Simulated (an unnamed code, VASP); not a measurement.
## SnSe in VASP and in the unnamed code

Contents of INCAR:

```
PREC     = Accurate       # precision mode
ENCUT    = 520            # plane-wave cutoff, eV
EDIFF    = 1E-6           # SCF threshold, eV
ISMEAR   = 0              # smearing method
SIGMA    = 0.02           # smearing width, eV
LREAL    = F              # projectors in reciprocal space
LASPH    = T              # aspherical terms in the spheres
NELM     = 80             # most SCF steps
ALGO     = Normal         # electronic algorithm
ISIF     = 2              # what is computed and relaxed
LWAVE    = F              # write WAVECAR
LCHARG   = F              # write CHGCAR
GGA      = PE             # functional
NBANDS   = 28             # bands
```

File KPOINTS:

```
regular mesh
0
Gamma
  8 8 6
```

File POSCAR:

```
SnSe
1.0
    3.0307985792      3.0307985792      0.0000000000
   -3.0307985792      3.0307985792      0.0000000000
    0.0000000000      0.0000000000      6.3343690306
Sn Se
2 2
Direct
    0.0000000000      0.0000000000      0.0000000000
    0.5000000000      0.5000000000      0.5000000000
    0.5000000000      0.5000000000      0.0000000000
    0.0000000000      0.0000000000      0.5000000000
```

Input for the unnamed code:

```yaml
crystal:
  lattice:
    - [3.0307985792, 3.0307985792, 0.0]
    - [-3.0307985792, 3.0307985792, 0.0]
    - [0.0, 0.0, 6.3343690306]
  atoms:
    - { symbol: Sn, position: [0.0, 0.0, 0.0] }
    - { symbol: Sn, position: [0.5, 0.5, 0.5] }
    - { symbol: Se, position: [0.5, 0.5, 0.0] }
    - { symbol: Se, position: [0.0, 0.0, 0.5] }
basis:
  ecutwfc: 420
kpoints:
  mp_grid: { grid: [8, 8, 6] }
hamiltonian:
  xc: pbe
scf:
  occupations: { method: gaussian, width: 0.02 }
output:
  forces: true
  stress: true
  eigenvalues: true
  write_density: true
  write_potential: true
  elf: true
  volumetric_format: npy
```

Change from the starting cell: strain along c alone, the other axes held, atoms relaxed: +4.5 %.

Alike in both runs: task single point; functional PBE; k mesh 8 × 8 × 6; occupations gaussian, width 0.02 eV; no spin polarisation.

|  | VASP | unnamed code |
| --- | --- | --- |
| version | VASP 6.6.1 | unnamed code |
| potentials or method | VASP PAW PBE potentials, release 64 (Sn_d, Se) | scalar-relativistic, plane waves, PAW |
| plane-wave cutoff (eV) | 520 | 420 |
| valence electrons in the cell | 40 | 60 |

```tsv
	VASP	unnamed code	unnamed code less VASP
gap on the k mesh at the Fermi level (eV)	0.36	0.36	-0.001
least direct gap on the mesh (eV)	0.36	0.36	-0.001
pressure (GPa)	-1.8	-1.8	+0.02
traceless stress, the component that is largest in VASP (GPa)	-2.40	-2.39	+0.009
```

With one functional, cell and mesh, what is left measures potentials, basis and numerics. VASP's potentials hold 40 valence electrons a cell and the unnamed code's 60, so a difference there can come from the potentials and not from the codes.

Cost of the runs:

|  | VASP | unnamed code |
| --- | --- | --- |
| wall time | not given | 38 s |
| run on | 1 core | 1 thread |
| processor | AMD EPYC 7R43 (Zen 3) | AMD EPYC (Zen 3) |
| launch command | `mpirun -np 1 vasp_std > vasp.out` | `dft run input.yaml --threads 1 --pin off --max-ram 2560MiB --backend cpu --events-out ev --progress --plain --runs-dir out` |

Each run was timed once on a shared host, so it is rough. A time includes anything else that the run computed. The unnamed code was a development build.
